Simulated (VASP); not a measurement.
Here is a VASP 6.6.1 calculation.

File INCAR:

```
PREC = Accurate
ENCUT = 650
EDIFF = 1E-6
ISMEAR = 0
SIGMA = 0.1
LREAL = False
LASPH = True
NELM = 120
ALGO = Normal
ISIF = 2
LWAVE = False
LCHARG = False
GGA = PS
NBANDS = 14
GGA_COMPAT = False
NELMDL = -8
```

KPOINTS

```
regular mesh
0
Gamma
  4 4 4
```

POSCAR

```
Li3Mg
1.0
    4.3034420000      0.0000000000      0.0000000000
    0.0000000000      4.3034420000      0.0000000000
    0.0000000000      0.0000000000      4.8034420000
Li Mg
3 1
Direct
    0.5000000000      0.5000000000      0.0000000000
    0.5000000000      0.0000000000      0.4479539880
    0.0000000000      0.5000000000      0.4479539880
    0.0000000000      0.0000000000      0.0000000000
```

Potentials or basis: VASP PAW PBE potentials, release 64 (Li_sv, Mg).

The run is started by

```console
$ cat potpaw_PBE.64/Li_sv/POTCAR potpaw_PBE.64/Mg/POTCAR > POTCAR
$ mpirun -np 1 vasp_std > vasp.out
```

Problem. Estimate the band gap on the k mesh.

Solution. Zero (an odd number of electrons rules out a gap without spin polarisation).

Problem. What does it give for the largest force?

Solution. 0.383 eV/Å.

Forces on the atoms (eV/Å):
```
Li   0.000  0.000 -0.256
Li   0.000  0.000  0.319
Li   0.000  0.000  0.319
Mg   0.000  0.000 -0.383
```

Caveat: the k points lie up to 0.37 Å⁻¹ apart, too coarse for converged energies and pressures of a metal; the PAW data sets were made with another functional, which shifts forces and pressure a little.

The PBEsol single point behind this (4 atoms in its input) took 26 s on one MPI rank of Intel Xeon 8481C. The host was shared with other jobs, which can slow a run.
